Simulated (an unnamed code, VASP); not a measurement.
One calculation of Be3CdS2, two programs

INCAR

```
SYSTEM = Be3CdS2
  ALGO = Normal
  EDIFF = 1E-7
  EDIFFG = -0.04
  ENCUT = 600
  GGA = PE
  GGA_COMPAT = .False.
  IBRION = 2
  ISIF = 3
  ISMEAR = 0
  LASPH = .True.
  LCHARG = .False.
  LREAL = .False.
  LWAVE = .False.
  NELM = 120
  NELMIN = 4
  NSW = 90
  PREC = Accurate
  SIGMA = 0.1
```

Contents of KPOINTS:

```
k-points
0
Gamma
  4 4 4
  0 0 0
```

File POSCAR:

```
Be3CdS2
1.0
    4.2489808800      0.0000000000      0.0000000000
    0.0000000000      4.2489808800      0.0000000000
    0.0000000000      0.0000000000      4.9635111000
Be Cd S
3 1 2
Direct
    0.0000000000      0.0000000000      0.0000000000
    0.0000000000      0.5000000000      0.5000000000
    0.5000000000      0.0000000000      0.5000000000
    0.5000000000      0.5000000000      0.0000000000
    0.0000000000      0.5000000000      0.0000000000
    0.5000000000      0.0000000000      0.0000000000
```

Input for the unnamed code:

```yaml
crystal:
  lattice:
    - [4.24898088, 0.0, 0.0]
    - [0.0, 4.24898088, 0.0]
    - [0.0, 0.0, 4.9635111]
  atoms:
    - { symbol: Be, position: [0.0, 0.0, 0.0] }
    - { symbol: Be, position: [0.0, 0.5, 0.5] }
    - { symbol: Be, position: [0.5, 0.0, 0.5] }
    - { symbol: Cd, position: [0.5, 0.5, 0.0] }
    - { symbol: S, position: [0.0, 0.5, 0.0] }
    - { symbol: S, position: [0.5, 0.0, 0.0] }
basis:
  ecutwfc: 420
kpoints:
  mp_grid: { grid: [4, 4, 4] }
hamiltonian:
  xc: pbe
scf:
  occupations: { method: gaussian, width: 0.1 }
  lower_state_search: "off"
output:
  forces: true
  stress: true
  eigenvalues: true
relax:
  adjacent_minimum: "off"
  f_tol: 0.04
  max_steps: 70
  cell: { stress_tol: 0.4 }
```

Alike in both runs: task relaxation of cell and atoms; functional PBE; k mesh 4 × 4 × 4; occupations gaussian, width 0.1 eV; no spin polarisation.

|  | VASP | unnamed code |
| --- | --- | --- |
| version | VASP 6.6.1 | unnamed code |
| potentials or method | VASP PAW PBE potentials, release 64 (Be, Cd, S), cutoff 600 eV | scalar-relativistic, plane waves, PAW |
| valence electrons in the cell | 30 | 38 |

VASP gave:

| Quantity | Value |
| --- | --- |
| gap on the k mesh at the Fermi level, each at its own relaxed structure (eV) | none |
| relaxed volume (Å³/atom) | 17.79 |
| relaxed cell length with the largest relative difference (Å) | 5.222 |

Question: Which values does the unnamed code return?

Answer: gap on the k mesh at the Fermi level, each at its own relaxed structure (eV): none; relaxed volume (Å³/atom): 17.61; relaxed cell length with the largest relative difference (Å): 5.185.

A gap of «none» marks a metal or a gap that the smearing closes. VASP's potentials hold 30 valence electrons a cell and the unnamed code's 38, so a difference there can come from the potentials and not from the codes.

The k mesh is coarse, so the values compare programs but aren't converged. Noted on VASP's run: the volume moved by over 15 %.

Cost of the runs:

|  | unnamed code | VASP |
| --- | --- | --- |
| wall time | 40 s | not given |
| run on | 1 thread | 1 core |
| processor | Intel Xeon at 2.7 GHz | Intel Xeon 6975P-C (Granite Rapids) |
| launch command | `dft run input.yaml --threads 1 --pin off --max-ram 2560MiB --backend cpu --events-out ev --progress --plain --runs-dir out` | `mpirun -np 1 vasp_std > vasp.out` |

Each time is that of a single run on a host shared with other jobs, which can slow it. The unnamed code's time covers its whole relaxation, of 16 steps. The unnamed code was a development build. These times show the scale of the cost.
